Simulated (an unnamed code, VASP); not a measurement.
# WS2: VASP beside the unnamed code

File INCAR:

```
PREC = Accurate
ENCUT = 400
EDIFF = 1E-6
ISMEAR = 0
SIGMA = 0.04
LREAL = False
LASPH = True
NELM = 120
ALGO = Normal
ISIF = 2
LWAVE = False
LCHARG = False
LDIPOL = True
IDIPOL = 3
DIPOL = 0.5 0.5 0.378
GGA = PS
IVDW = 12
NBANDS = 20
GGA_COMPAT = False
NELMDL = -8
```

Contents of KPOINTS:

```
Automatic mesh
0
Gamma
  12 12 1
```

POSCAR

```
WS2
1.0
    3.1525919908      0.0000000000      0.0000000000
   -1.5762959954      2.7302247519      0.0000000000
    0.0000000000      0.0000000000     24.5400000000
S W
2 1
Direct
    0.6666666667      0.3333333333      0.3147137256
    0.6666666667      0.3333333333      0.4418853251
    0.3333333333      0.6666666667      0.3783157515
```

Input for the unnamed code:

```yaml
crystal:
  lattice:
    - [3.1525919908, 0.0, 0.0]
    - [-1.5762959954, 2.7302247519, 0.0]
    - [0.0, 0.0, 24.54]
  atoms:
    - { symbol: S, position: [0.6666666667, 0.3333333333, 0.3147137256] }
    - { symbol: W, position: [0.3333333333, 0.6666666667, 0.3783157515] }
    - { symbol: S, position: [0.6666666667, 0.3333333333, 0.4418853251] }
basis:
  ecutwfc: 420
kpoints:
  mp_grid: { grid: [12, 12, 1] }
hamiltonian:
  xc: pbesol
  dispersion: d3bj
  pseudopotentials: { kind: paw, paw: { folder: soft_1 } }
scf:
  occupations: { method: gaussian, width: 0.04 }
  n_extra_bands: 7
  max_iter: 160
output:
  forces: true
  eigenvalues: true
  write_density: true
  write_potential: true
  elf: true
  volumetric_format: npy
efield:
  axis: 3
  dipole_correction: true
```

Alike in both runs: task single point; functional PBEsol; dispersion D3(BJ); k mesh 12 × 12 × 1; occupations gaussian, width 0.04 eV; no spin polarisation.

```csv
,VASP,unnamed code
version,VASP 6.6.1,unnamed code
potentials or method,"VASP PAW PBE potentials, release 64 (S, W_sv), cutoff 400 eV","scalar-relativistic, plane waves, PAW"
valence electrons in the cell,26,26
```

|  | VASP | unnamed code | unnamed code less VASP |
| --- | --- | --- | --- |
| gap on the k mesh at the Fermi level (eV) | 1.90 | 1.90 | -0.003 |
| least direct gap on the mesh (eV) | 1.90 | 1.90 | -0.003 |
| rms of the force components (eV/Å) | 0.025 | 0.016 | -0.0094 |

VASP's potentials were made for PBE, not for PBEsol, and the unnamed code warns of the same on its side. The unnamed code's warnings: xc potential rough in thin density.

Spin-orbit coupling is off throughout.

Cost of the runs:

- unnamed code: 4.7 s of wall time on 2 threads of an Intel Xeon Platinum 8488C (Sapphire Rapids), started by `dft run input.yaml --threads 2 --pin off --max-ram 5120MiB --backend cpu --events-out ev --progress --plain --runs-dir out`.

Each time is that of a single run on a shared host, so it is rough. A run may also have computed things that aren't shown. The unnamed code was a development build. These times show the scale of the cost.
